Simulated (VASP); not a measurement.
**Ni: single point with r2SCAN**

Ni:

```
CELL_PARAMETERS angstrom
2.22927 0.00000 0.00000
0.00000 2.22927 0.00000
0.00000 0.00000 2.22927
ATOMIC_POSITIONS crystal
Ni 0.00000 0.00000 0.00000
```

This isn't the form of Ni at room conditions, which is fcc.

| Item | Value |
| --- | --- |
| Program | VASP 6.6.1 |
| Task | single point |
| Functional | r2SCAN |
| Potentials or basis | VASP PAW PBE potentials, release 64 (Ni) |
| Cutoff | 520 eV |
| k mesh | 15 × 15 × 15 |
| Occupations | fermi-dirac, width 0.1 eV |
| Spin | no spin polarisation |

The pressure is 17.2 GPa. The band gap on the k mesh is zero (bands 5 and 6 overlap by 1.56 eV).

Levels at points of the mesh, in eV from the Fermi level:
```tsv
k point	band 1	band 2	band 3	band 4	band 5	band 6	band 7	band 8	band 9	band 10
(0.00, 0.00, 0.00)	-8.99	-3.97	-3.97	0.04	0.04	0.04	22.15	22.15	22.15	26.09
```

It took 74 s on 1 thread of Intel Xeon 8259CL, on a shared host, peak memory 0.13 GiB.

Caveat: the cell stands under pressure; the PAW data sets were made with another functional, which shifts forces and pressure a little; the run has no spin polarisation. Spin polarisation is off, so any magnetic state and its effect on volume and gap are missing.
